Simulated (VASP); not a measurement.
A run of VASP 6.6.1 is set up as follows.

Contents of INCAR:

```
PREC = Accurate
ENCUT = 600
EDIFF = 1E-6
ISMEAR = 0
SIGMA = 0.01
LREAL = F
LASPH = T
NELM = 120
ALGO = Normal
ISIF = 2
LWAVE = F
LCHARG = F
NBANDS = 20
GGA_COMPAT = F
```

File KPOINTS:

```
Automatic mesh
0
Gamma
  4 4 4
```

Contents of POSCAR:

```
Al2O3
1.0
    1.5008430000      0.8665120000      5.7667140000
   -1.5008430000      0.8665120000      5.7667140000
    0.0000000000     -1.7330250000      5.7667140000
Al O
2 3
Direct
    0.8070610000      0.8070610000      0.8070610000
    0.3067400000      0.3067400000      0.3067400000
    0.9718270000      0.9718270000      0.9718270000
    0.4178760000      0.4178760000      0.4178760000
    0.1934950000      0.1934950000      0.1934950000
```

Potentials or basis: VASP PAW LDA potentials, release 64 (Al, O).

The run is started by

```sh
$ cat potpaw_LDA.64/Al/POTCAR potpaw_LDA.64/O/POTCAR > POTCAR
$ mpirun -np 1 vasp_std > vasp.out
```

**Question.** Predict the band gap on the k mesh.

**Answer.** 4.22 eV.

**Question.** What does it give for the pressure?

**Answer.** -3.4 GPa.

Stress tensor (GPa, compression positive):
```
-2.83  0.00  0.00
 0.00 -2.83  0.00
 0.00  0.00 -4.44
```

Caveat: the k points lie up to 0.61 Å⁻¹ apart.

Timing: the LDA single point behind this (5 atoms in its input) took 30 s (wall time) on one MPI rank of Intel Xeon 8481C. The host was shared, so the time is rough.
